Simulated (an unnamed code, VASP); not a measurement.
## CO in VASP and in the unnamed code

```
O C
1.0
     8.86210    0.00000    0.00000
     0.00000    8.86210    0.00000
     0.00000    0.00000    8.86210
O C
12 12
Direct
  0.20501 0.38323 0.02063
  0.41360 0.14116 0.62599
  0.73433 0.25586 0.89071
  0.82959 0.68620 0.97961
  0.68344 0.99082 0.38840
  0.46433 0.53144 0.67355
  0.07324 0.18125 0.35642
  0.67646 0.40538 0.24119
  0.41205 0.80550 0.01260
  0.86073 0.49164 0.61184
  0.99931 0.88334 0.61665
  0.24021 0.78367 0.35307
  0.16401 0.46472 0.93072
  0.30259 0.18845 0.66911
  0.75064 0.14587 0.82705
  0.81268 0.79979 0.03656
  0.58712 0.02503 0.31112
  0.49490 0.57692 0.55770
  0.01147 0.16188 0.24580
  0.57959 0.45459 0.17333
  0.39372 0.83672 0.88972
  0.97501 0.50689 0.55594
  0.03895 0.91758 0.73361
  0.15087 0.73401 0.27585
```

Alike in both runs: functional PBE; k mesh 1 × 1 × 1; occupations fermi-dirac, width 0.05 eV; no spin polarisation.

The unnamed code relaxed the structure, and its values are those at the end. VASP's run is a single point on that final structure, the one shown.

|  | VASP | unnamed code |
| --- | --- | --- |
| version | VASP 6.6.1 | unnamed code |
| potentials or method | VASP PAW PBE potentials, release 64 (O, C) | scalar-relativistic, plane waves, PAW |
| plane-wave cutoff (eV) | 520 | 420 |
| valence electrons in the cell | 120 | 120 |

|  | VASP | unnamed code | unnamed code less VASP |
| --- | --- | --- | --- |
| rms of the force components (eV/Å) | 0.518 | 0.029 | -0.4894 |

One of these differences is far larger than is usual between the two programs; its cause wasn't traced. The functional is the same, so the differences come from potentials, cutoffs and numerics.

Noted on VASP's run: the standard files for N, O and F lose accuracy on very short bonds.

Run times:

|  | VASP | unnamed code |
| --- | --- | --- |
| wall time | not given | 66 s |
| run on | 1 core | 1 thread |
| processor | virtual AMD Turin | Arm Neoverse V1 |
| launch command | `mpirun -np 1 vasp_gam > vasp.out` | `dft run input.yaml --threads 1 --pin off --max-ram 3072MiB --backend cpu --events-out ev --progress --plain --runs-dir out` |

Each run was timed once on a shared host, so it is rough. The unnamed code's time covers its whole relaxation, of 16 steps. The unnamed code was a development build.
